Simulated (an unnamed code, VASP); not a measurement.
# SnF5: VASP beside the unnamed code

INCAR

```
PREC = Accurate ; ENCUT = 600
EDIFF = 1E-6 ; ISMEAR = 0
SIGMA = 0.1 ; LREAL = False
LASPH = True ; NELM = 80
ALGO = Normal ; ISIF = 3
LWAVE = False ; LCHARG = False
GGA = PE ; IBRION = 2
NSW = 90 ; EDIFFG = -0.04
```

File KPOINTS:

```
Automatic mesh
0
Gamma
  6 6 6
```

The input POSCAR:

```
SnF5
1.0
    2.3210072200      1.3400341500      4.3645910400
   -2.3210072200      1.3400341500      4.3645910400
    0.0000000000     -2.6800682900      4.3645910400
Sn F
1 5
Direct
    0.0000000000      0.0000000000      0.0000000000
    0.1766445000      0.5000000000      0.8233555000
    0.5000000000      0.8233555000      0.1766445000
    0.8233555000      0.1766445000      0.5000000000
    0.3313960100      0.3313960100      0.3313960100
    0.6686039900      0.6686039900      0.6686039900
```

Input for the unnamed code:

```yaml
crystal:
  lattice:
    - [2.32100722, 1.34003415, 4.36459104]
    - [-2.32100722, 1.34003415, 4.36459104]
    - [0.0, -2.68006829, 4.36459104]
  atoms:
    - { symbol: Sn, position: [0.0, 0.0, 0.0] }
    - { symbol: F, position: [0.1766445, 0.5, 0.8233555] }
    - { symbol: F, position: [0.5, 0.8233555, 0.1766445] }
    - { symbol: F, position: [0.8233555, 0.1766445, 0.5] }
    - { symbol: F, position: [0.33139601, 0.33139601, 0.33139601] }
    - { symbol: F, position: [0.66860399, 0.66860399, 0.66860399] }
basis:
  ecutwfc: 420
kpoints:
  mp_grid: { grid: [6, 6, 6] }
hamiltonian:
  xc: pbe
scf:
  occupations: { method: gaussian, width: 0.1 }
  lower_state_search: "off"
output:
  forces: true
  stress: true
  eigenvalues: true
relax:
  adjacent_minimum: "off"
  f_tol: 0.04
  max_steps: 70
  cell: { stress_tol: 0.4 }
```

Change from the starting cell: species swapped into the MgCu5 type (R32, No. 155).

Alike in both runs: task relaxation of cell and atoms; functional PBE; k mesh 6 × 6 × 6; occupations gaussian, width 0.1 eV; no spin polarisation.

```csv
,VASP,unnamed code
version,VASP 6.6.1,unnamed code
potentials or method,"VASP PAW PBE potentials, release 64 (Sn_d, F)","scalar-relativistic, plane waves, PAW"
plane-wave cutoff (eV),600,420
valence electrons in the cell,49,49
```

VASP gave:

| Property | Result |
| --- | --- |
| gap on the k mesh at the Fermi level, each at its own relaxed structure (eV) | none |
| relaxed volume (Å³/atom) | 10.02 |
| relaxed length of the cell vector where the two differ most in proportion (Å) | 4.507 |

**Question.** What did the unnamed code give for the same quantities?

**Answer.** gap on the k mesh at the Fermi level, each at its own relaxed structure (eV): none; relaxed volume (Å³/atom): 10.11; relaxed length of the cell vector where the two differ most in proportion (Å): 4.539.

A gap of «none» marks a metal or a gap that the smearing closes.

Noted on VASP's run: the volume moved by over 15 %.

Run times:

- unnamed code: 46 s of wall time on 1 thread of an Intel Xeon 6975P-C (Granite Rapids), started by `dft run input.yaml --threads 1 --pin off --max-ram 2560MiB --backend cpu --events-out ev --progress --plain --runs-dir out`.

Each time is that of a single run on a host shared with other jobs, which can slow it. The unnamed code's time covers its whole relaxation, of 12 steps. The unnamed code was a development build.
